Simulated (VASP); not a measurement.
Mg3CdSe2O2: single point with PBE

Mg3CdSe2O2:

```
Mg Cd Se O
1.0
     5.42065    0.00000    0.00000
     0.00000    5.42065    0.00000
     0.00000    0.00000    7.76088
Mg Cd Se O
3 1 2 2
Direct
  0.50000 0.50000 0.67937
  0.50000 0.50000 0.32063
  0.00000 0.00000 0.50000
  0.00000 0.00000 0.00000
  0.00000 0.50000 0.00000
  0.50000 0.00000 0.00000
  0.50000 0.50000 0.08990
  0.50000 0.50000 0.91010
```

The cell was generated, and may not be a known phase.

```json
{"Program": "VASP 6.6.1", "Task": "single point", "Functional": "PBE", "Potentials or basis": "VASP PAW PBE potentials, release 64 (Mg, Cd, Se, O)", "Cutoff": "600 eV", "k mesh": "3 × 3 × 2", "Occupations": "gaussian, width 0.15 eV", "Spin": "no spin polarisation"}
```

```json
{"Pressure": "0.2 GPa", "Largest force": "0.126 eV/Å", "Band gap on the k mesh": "zero (bands 21 and 22 overlap by 0.56 eV)"}
```

Forces in eV/Å, atoms in the order of the input:
```
Mg   0.000  0.000 -0.048
Mg   0.000  0.000  0.048
Mg   0.000  0.000  0.000
Cd   0.000  0.000  0.000
Se   0.000  0.000  0.000
Se   0.000  0.000  0.000
O    0.000  0.000  0.126
O    0.000  0.000 -0.126
```

Stress tensor (GPa, compression positive):
```
 0.38  0.00  0.00
 0.00  0.38  0.00
 0.00  0.00 -0.10
```

Levels at points of the mesh, in eV from the Fermi level:
| k point | band 19 | band 20 | band 21 | band 22 | band 23 | band 24 |
| --- | --- | --- | --- | --- | --- | --- |
| (0.00, 0.00, 0.00) | -1.17 | -0.76 | 0.56 | 0.56 | 0.84 | 1.54 |
| (0.00, 0.00, 0.50) | -1.21 | -0.96 | 0.29 | 0.57 | 0.57 | 1.26 |

Wall time 91 s on 1 thread of Intel Xeon 8481C, on a shared host, peak memory 0.42 GiB.

Caveat: the k points lie up to 0.40 Å⁻¹ apart, too coarse for converged energies and pressures of a metal; semilocal functionals underestimate gaps, and a narrow one can read as zero.
